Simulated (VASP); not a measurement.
A run of VASP 6.6.1 is set up as follows.

INCAR

```
PREC     = Accurate       # precision mode
ENCUT    = 450            # plane-wave cutoff, eV
EDIFF    = 1E-7           # SCF threshold, eV
ISMEAR   = 0              # smearing method
SIGMA    = 0.02           # smearing width, eV
LREAL    = F              # projectors in reciprocal space
LASPH    = T              # aspherical terms in the spheres
NELM     = 120            # most SCF steps
ALGO     = Normal         # electronic algorithm
ISIF     = 2              # what is computed and relaxed
LWAVE    = F              # write WAVECAR
LCHARG   = F              # write CHGCAR
GGA      = PS             # functional
IBRION   = 2              # ionic algorithm
NSW      = 60             # ionic steps
EDIFFG   = -0.002         # ionic threshold
GGA_COMPAT= F            
NELMIN   = 4
```

KPOINTS

```
Automatic mesh
0
Gamma
  6 6 6
```

File POSCAR:

```
TePb
1.0
   -0.0258356834      3.2155531138      3.2220531437
    3.2155531138     -0.0258356834      3.2220531437
    3.1897174304      3.1897174304      0.0000000000
Pb Te
1 1
Direct
    0.0000000000      0.0000000000      0.0000000000
    0.5000000000      0.5000000000      0.5000000000
```

Potentials or basis: VASP PAW PBE potentials, release 64 (Pb_d, Te).

Launch:

```bash
$ cat potpaw_PBE.64/Pb_d/POTCAR potpaw_PBE.64/Te/POTCAR > POTCAR
$ mpirun -np 1 vasp_std > vasp.out
```

Task: Predict the band gap on the k mesh.

Result: 0.56 eV (least direct gap 0.64 eV).

Stress tensor (GPa, compression positive):
```
0.27 0.24 0.00
0.24 0.27 0.00
0.00 0.00 0.02
```

Caveat: the cell differs from its parent crystal (strained cell); the PAW data sets were made with another functional, which shifts forces and pressure a little; spin-orbit coupling is left out, which moves the levels of the heavy elements. A k mesh can miss the band edges.

The PBEsol relaxation behind this (2 atoms in its input) took 29 s on one MPI rank of virtual AMD Turin. The host was shared, so the time is rough.
